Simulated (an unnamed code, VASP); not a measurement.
**Two plane-wave programs on SnH3Au**

```
Au Sn H
1.0
     4.56104    0.00000    0.00000
     0.00000    4.56104    0.00000
     0.00000    0.00000    4.56104
Au Sn H
1 1 3
Direct
  0.00000 0.00000 0.00000
  0.50000 0.50000 0.50000
  0.50000 0.50000 0.00000
  0.50000 0.00000 0.50000
  0.00000 0.50000 0.50000
```

Alike in both runs: task single point; functional PBEsol; k mesh 4 × 4 × 4; occupations gaussian, width 0.05 eV; no spin polarisation.

|  | VASP | unnamed code |
| --- | --- | --- |
| version | VASP 6.6.1 | unnamed code |
| potentials or method | VASP PAW PBE potentials, release 64 (Au, Sn_d, H) | scalar-relativistic, plane waves, PAW |
| plane-wave cutoff (eV) | 500 | 420 |
| valence electrons in the cell | 28 | 36 |

The unnamed code gave:

| Property | Result |
| --- | --- |
| gap on the k mesh at the Fermi level (eV) | none |
| pressure (GPa) | -10.5 |

Problem. Estimate VASP's values.

Solution. gap on the k mesh at the Fermi level (eV): none; pressure (GPa): -10.6.

VASP's potentials were made for PBE, not for PBEsol. A gap of «none» marks a metal or a gap that the smearing closes. The functional is the same, so the differences come from potentials, cutoffs and numerics. VASP's potentials hold 28 valence electrons a cell and the unnamed code's 36, so a difference there can come from the potentials and not from the codes.

Neither program's run includes spin-orbit coupling.

How long it took:

|  | VASP | unnamed code |
| --- | --- | --- |
| wall time | not given | 3.4 s |
| run on | 1 core | 1 thread |
| processor | Intel Xeon Platinum 8259CL (Skylake/Cascade Lake) | Arm Neoverse N1 |
| launch command | `mpirun -np 1 vasp_std > vasp.out` | `dft run input.yaml --threads 1 --pin off --max-ram 1228MiB --backend cpu --events-out ev --progress --plain --runs-dir out` |

Each run was timed once on a shared host, so it is rough. A run may also have computed things that aren't shown. The unnamed code was a development build. These times show the scale of the cost.
